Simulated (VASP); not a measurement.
Set up this calculation in VASP 6.6.1, as the native input.

| Property | Result |
| --- | --- |
| Task | single point |
| Functional | HSE06 |
| Potentials or basis | VASP PAW PBE potentials, release 64 (Ba_sv, Hf_pv, O) |
| Cutoff | 520 eV |
| k mesh | 1 × 1 × 1 |
| Occupations | fermi-dirac, width 0.05 eV |
| Spin | no spin polarisation |
| Dipole correction | no |
| Grid for exact exchange (PRECFOCK) | Fast |
| Further INCAR settings | LREAL = Auto; ALGO = Normal; EDIFF = 1e-06; NBANDS = 178 |
| Share of exact exchange | 0.25 |
| Screening parameter | 0.2079 1/Å |

The system is BaHfO3.

```
Ba Hf O
1.0
     8.31523    0.00000    0.00000
     0.00000    8.31523    0.00000
     0.00000    0.00000    8.31523
Ba Hf O
8 8 24
Direct
  0.00011 0.99999 0.00004
  0.99994 0.00002 0.50003
  0.99965 0.49990 0.99996
  0.00012 0.49972 0.50009
  0.49983 0.99969 0.99996
  0.50007 0.99982 0.49990
  0.49997 0.49988 0.00010
  0.50008 0.49996 0.49991
  0.24990 0.25003 0.25010
  0.24980 0.24999 0.75001
  0.24972 0.74998 0.25000
  0.24976 0.74994 0.75000
  0.74993 0.25005 0.25004
  0.74989 0.24996 0.75009
  0.74986 0.74996 0.25004
  0.74972 0.74995 0.75006
  0.24962 0.24849 0.99997
  0.24985 0.25169 0.49985
  0.24896 0.75182 0.00001
  0.24980 0.74863 0.49991
  0.75031 0.25095 0.00001
  0.74986 0.24943 0.50011
  0.74989 0.74918 0.00014
  0.74886 0.75094 0.50005
  0.99978 0.24863 0.25025
  0.99995 0.25174 0.74991
  0.99959 0.75139 0.25052
  0.99977 0.74845 0.74959
  0.49979 0.25142 0.24988
  0.49989 0.24871 0.75013
  0.49972 0.74850 0.24946
  0.49971 0.75156 0.75071
  0.25099 0.00001 0.25141
  0.24810 0.00004 0.74826
  0.24822 0.49999 0.24834
  0.25125 0.50006 0.75122
  0.74810 0.00007 0.24934
  0.75123 0.00010 0.75103
  0.75087 0.49990 0.25092
  0.74825 0.50009 0.74955
```

These files were run (other wordings do the same):

POSCAR

```
BaHfO3
1.0
    8.3152350000      0.0000000000      0.0000000000
    0.0000000000      8.3152350000      0.0000000000
    0.0000000000      0.0000000000      8.3152350000
Ba Hf O
8 8 24
Direct
    0.0001070000      0.9999870000      0.0000370000
    0.9999380000      0.0000230000      0.5000330000
    0.9996450000      0.4999040000      0.9999650000
    0.0001200000      0.4997190000      0.5000900000
    0.4998250000      0.9996850000      0.9999640000
    0.5000670000      0.9998210000      0.4998960000
    0.4999670000      0.4998760000      0.0001020000
    0.5000760000      0.4999570000      0.4999140000
    0.2499050000      0.2500280000      0.2500950000
    0.2497970000      0.2499910000      0.7500130000
    0.2497190000      0.7499760000      0.2499960000
    0.2497610000      0.7499380000      0.7499990000
    0.7499280000      0.2500490000      0.2500440000
    0.7498880000      0.2499650000      0.7500880000
    0.7498630000      0.7499560000      0.2500440000
    0.7497210000      0.7499500000      0.7500600000
    0.2496220000      0.2484930000      0.9999710000
    0.2498450000      0.2516920000      0.4998530000
    0.2489560000      0.7518210000      0.0000120000
    0.2497960000      0.7486300000      0.4999110000
    0.7503130000      0.2509550000      0.0000080000
    0.7498570000      0.2494280000      0.5001070000
    0.7498880000      0.7491810000      0.0001400000
    0.7488600000      0.7509410000      0.5000470000
    0.9997840000      0.2486250000      0.2502500000
    0.9999500000      0.2517410000      0.7499150000
    0.9995880000      0.7513940000      0.2505220000
    0.9997710000      0.7484480000      0.7495890000
    0.4997910000      0.2514180000      0.2498760000
    0.4998850000      0.2487120000      0.7501300000
    0.4997200000      0.7484960000      0.2494590000
    0.4997110000      0.7515630000      0.7507130000
    0.2509890000      0.0000090000      0.2514070000
    0.2481040000      0.0000370000      0.7482590000
    0.2482210000      0.4999860000      0.2483360000
    0.2512470000      0.5000610000      0.7512200000
    0.7480970000      0.0000730000      0.2493420000
    0.7512310000      0.0001040000      0.7510260000
    0.7508710000      0.4999000000      0.2509230000
    0.7482540000      0.5000950000      0.7495460000
```

INCAR.step1

```
  PREC = Accurate
  ENCUT = 520
  EDIFF = 1E-5
  ISMEAR = -1
  SIGMA = 0.05
  LREAL = Auto
  LASPH = True
  NELM = 60
  ALGO = Normal
  ISIF = 2
  LWAVE = True
  LCHARG = False
  NBANDS = 178
  GGA = PE
```

INCAR.step2

```
  PREC = Accurate
  ENCUT = 520
  EDIFF = 1E-6
  ISMEAR = -1
  SIGMA = 0.05
  LREAL = Auto
  LASPH = True
  NELM = 60
  ALGO = Normal
  ISIF = 2
  LWAVE = False
  LCHARG = False
  GGA = PE
  LHFCALC = True
  HFSCREEN = 0.2079
  PRECFOCK = Fast
  NBANDS = 178
  ISTART = 1
```

KPOINTS

```
Automatic mesh
0
Gamma
  1 1 1
```

Potentials or basis: VASP PAW PBE potentials, release 64 (Ba_sv, Hf_pv, O).

The run is started by

```bash
$ cat potpaw_PBE.64/Ba_sv/POTCAR potpaw_PBE.64/Hf_pv/POTCAR potpaw_PBE.64/O/POTCAR > POTCAR
$ cp INCAR.step1 INCAR
$ mpirun -np 1 vasp_gam > vasp.out
$ cp INCAR.step2 INCAR
$ mpirun -np 1 vasp_gam > vasp.out
```

It gave:

```yaml
Pressure: 2.6 GPa
Largest_force: 0.032 eV/Å
Band_gap_on_the_k_mesh: 4.95 eV
```

Caveat: the k points lie up to 0.76 Å⁻¹ apart; the PAW data sets were made with another functional, which shifts forces and pressure a little; spin-orbit coupling is left out, which moves the levels of the heavy elements.

Wall time 23 min on 1 thread of Intel Xeon 8481C, with other jobs on the host, peak memory 0.84 GiB.
